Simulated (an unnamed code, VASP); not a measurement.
**SiC5 in VASP and in the unnamed code**

INCAR

```
ALGO = Normal
EDIFF = 1E-6
EDIFFG = -0.04
ENCUT = 600
GGA = PE
IBRION = 2
ISIF = 3
ISMEAR = 0
LASPH = True
LCHARG = False
LREAL = False
LWAVE = False
NELM = 60
NSW = 90
PREC = Accurate
SIGMA = 0.1
```

The input KPOINTS:

```
k-points
0
Gamma
  6 6 2
```

Contents of POSCAR:

```
SiC5
1.0
    2.6612997000      0.0000000000      0.0000000000
   -1.3306498500      2.3047531500      0.0000000000
    0.0000000000      0.0000000000     12.9232645200
Si C
1 5
Direct
    0.3333333300      0.6666666700      0.0000000000
    0.3333333300      0.6666666700      0.3333333300
    0.3333333300      0.6666666700      0.6666666700
    0.6666666700      0.3333333300      0.1666666700
    0.6666666700      0.3333333300      0.5000000000
    0.6666666700      0.3333333300      0.8333333300
```

Input for the unnamed code:

```yaml
crystal:
  lattice:
    - [2.6612997, 0.0, 0.0]
    - [-1.33064985, 2.30475315, 0.0]
    - [0.0, 0.0, 12.92326452]
  atoms:
    - { symbol: Si, position: [0.33333333, 0.66666667, 0.0] }
    - { symbol: C, position: [0.33333333, 0.66666667, 0.33333333] }
    - { symbol: C, position: [0.33333333, 0.66666667, 0.66666667] }
    - { symbol: C, position: [0.66666667, 0.33333333, 0.16666667] }
    - { symbol: C, position: [0.66666667, 0.33333333, 0.5] }
    - { symbol: C, position: [0.66666667, 0.33333333, 0.83333333] }
basis:
  ecutwfc: 420
kpoints:
  mp_grid: { grid: [6, 6, 2] }
hamiltonian:
  xc: pbe
scf:
  occupations: { method: gaussian, width: 0.1 }
  lower_state_search: "off"
output:
  forces: true
  stress: true
  eigenvalues: true
relax:
  adjacent_minimum: "off"
  f_tol: 0.04
  max_steps: 70
  cell: { stress_tol: 0.4 }
```

Alike in both runs: task relaxation of cell and atoms; functional PBE; k mesh 6 × 6 × 2; occupations gaussian, width 0.1 eV; no spin polarisation.

|  | VASP | unnamed code |
| --- | --- | --- |
| version | VASP 6.6.1 | unnamed code |
| potentials or method | VASP PAW PBE potentials, release 64 (Si, C), cutoff 600 eV | scalar-relativistic, plane waves, PAW |
| valence electrons in the cell | 24 | 24 |

```tsv
	VASP	unnamed code	unnamed code less VASP
gap on the k mesh at the Fermi level, each at its own relaxed structure (eV)	none	none	-
relaxed volume (Å³/atom)	7.32	7.32	+0.004
relaxed length of the cell vector where the two differ most in proportion (Å)	2.518	2.518	+0.0007
```

A gap of «none» marks a metal or a gap that the smearing closes.

The k mesh is coarse, so the values compare programs but aren't converged. Noted on VASP's run: the volume moved by over 15 %.

Cost of the runs:

- unnamed code: 111 s of wall time on 1 thread of an Intel Xeon at 2.5 GHz (Skylake/Cascade Lake), started by `dft run input.yaml --threads 1 --pin off --max-ram 2560MiB --backend cpu --events-out ev --progress --plain --runs-dir out`.

Each time is that of a single run on a host shared with other jobs, which can slow it. The unnamed code's time covers its whole relaxation, of 21 steps. The unnamed code was a development build. These times show the scale of the cost.
